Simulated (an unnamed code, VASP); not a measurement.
Yb: VASP beside the unnamed code

```
Yb
1.0
     0.00000    2.72463    2.72463
     2.72463    0.00000    2.72463
     2.72463    2.72463    0.00000
Yb
1
Direct
  0.00000 0.00000 0.00000
```

Alike in both runs: task electric field gradients; functional PBEsol; k mesh 12 × 12 × 12; occupations fermi-dirac, width 0.03 eV; no spin polarisation.

|  | VASP | unnamed code |
| --- | --- | --- |
| version | VASP 6.6.1 | unnamed code |
| potentials or method | VASP PAW PBE potentials, release 64 (Yb), cutoff 520 eV | all-electron PAW with datasets made for the crystal, scalar-relativistic |

```csv
,VASP,unnamed code,unnamed code less VASP
pressure (GPa),-3.4,-3.2,+0.24
```

VASP's potentials were made for PBE, not for PBEsol. The unnamed code ran all-electron here, and VASP with PAW potentials.

Spin-orbit coupling is off throughout.

Run times:

|  | VASP | unnamed code |
| --- | --- | --- |
| wall time | not given | 9.9 s |
| run on | 1 core | 1 thread |
| processor | Intel Xeon Platinum 8259CL (Skylake/Cascade Lake) | not recorded |
| launch command | `mpirun -np 1 vasp_std > vasp.out` | `dft run input.yaml --threads 1 --pin off --max-ram 3072MiB --backend cpu --events-out ev --progress --plain --runs-dir out` |

Each time is that of a single run on a shared host, so it is rough. A time includes anything else that the run computed. The unnamed code was a development build. These times show the scale of the cost.
